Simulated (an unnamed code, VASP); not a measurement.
LiCl: VASP beside the unnamed code

The input POSCAR:

```
LiCl
1.0
    0.0000000000      2.5560252063      2.5560252063
    2.5560252063      0.0000000000      2.5560252063
    2.5560252063      2.5560252063      0.0000000000
Li Cl
1 1
Direct
    0.0000000000      0.0000000000      0.0000000000
    0.5000000000      0.5000000000      0.5000000000
```

File INCAR.step1:

```
SYSTEM = LiCl
ALGO = Normal ; EDIFF = 1E-5
ENCUT = 520 ; GGA = PE
ISIF = 2 ; ISMEAR = 1
LASPH = .True. ; LCHARG = .False.
LREAL = .False. ; LWAVE = .True.
NBANDS = 12 ; NELM = 60
PREC = Accurate ; SIGMA = 0.2
```

INCAR.step2

```
SYSTEM = LiCl
ALGO = Normal ; EDIFF = 1E-6
ENCUT = 520 ; GGA = PE
HFSCREEN = 0.2079 ; ISIF = 2
ISMEAR = 1 ; ISTART = 1
LASPH = .True. ; LCHARG = .False.
LHFCALC = .True. ; LREAL = .False.
LWAVE = .False. ; NBANDS = 12
NELM = 60 ; PREC = Accurate
PRECFOCK = Normal ; SIGMA = 0.2
```

The input KPOINTS:

```
k-points
0
Gamma
  4 4 4
  0 0 0
```

Input for the unnamed code:

```yaml
crystal:
  lattice:
    - [0.0, 2.5560252063, 2.5560252063]
    - [2.5560252063, 0.0, 2.5560252063]
    - [2.5560252063, 2.5560252063, 0.0]
  atoms:
    - { symbol: Li, position: [0.0, 0.0, 0.0] }
    - { symbol: Cl, position: [0.5, 0.5, 0.5] }
kpoints:
  mp_grid: { grid: [4, 4, 4] }
hamiltonian:
  xc: hse06
scf:
  occupations: { method: methfessel_paxton, width: 0.2 }
  n_extra_bands: 4
output:
  forces: true
  stress: true
  eigenvalues: true
```

Alike in both runs: task single point; functional HSE06; k mesh 4 × 4 × 4; occupations methfessel-paxton of order 1, width 0.2 eV; no spin polarisation.

```csv
,VASP,unnamed code
version,VASP 6.6.1,unnamed code
potentials or method,"VASP PAW PBE potentials, release 64 (Li_sv, Cl)",plane waves
plane-wave cutoff (eV),520,420
valence electrons in the cell,10,10
```

|  | VASP | unnamed code | unnamed code less VASP |
| --- | --- | --- | --- |
| gap on the k mesh at the Fermi level (eV) | 7.78 | 7.79 | +0.011 |

The functional is the same, so the differences come from potentials, cutoffs and numerics. The unnamed code's warnings: stress exchange threshold loose, stress scf threshold loose.

The k mesh is coarse, so the values compare programs but aren't converged. Noted on VASP's run: the cutoff is under 1.25 times that of the potentials, so the pressure is a little rough.

Time and hardware:

- unnamed code: 3.5 s of wall time on 4 threads of an Arm Neoverse N1, started by `dft run input.yaml --threads 4 --pin off --max-ram 3686MiB --backend cpu --events-out ev --progress --plain --runs-dir out`.

Each time is that of a single run on a host shared with other jobs, which can slow it. A time includes anything else that the run computed. The unnamed code was a development build. These times show the scale of the cost.
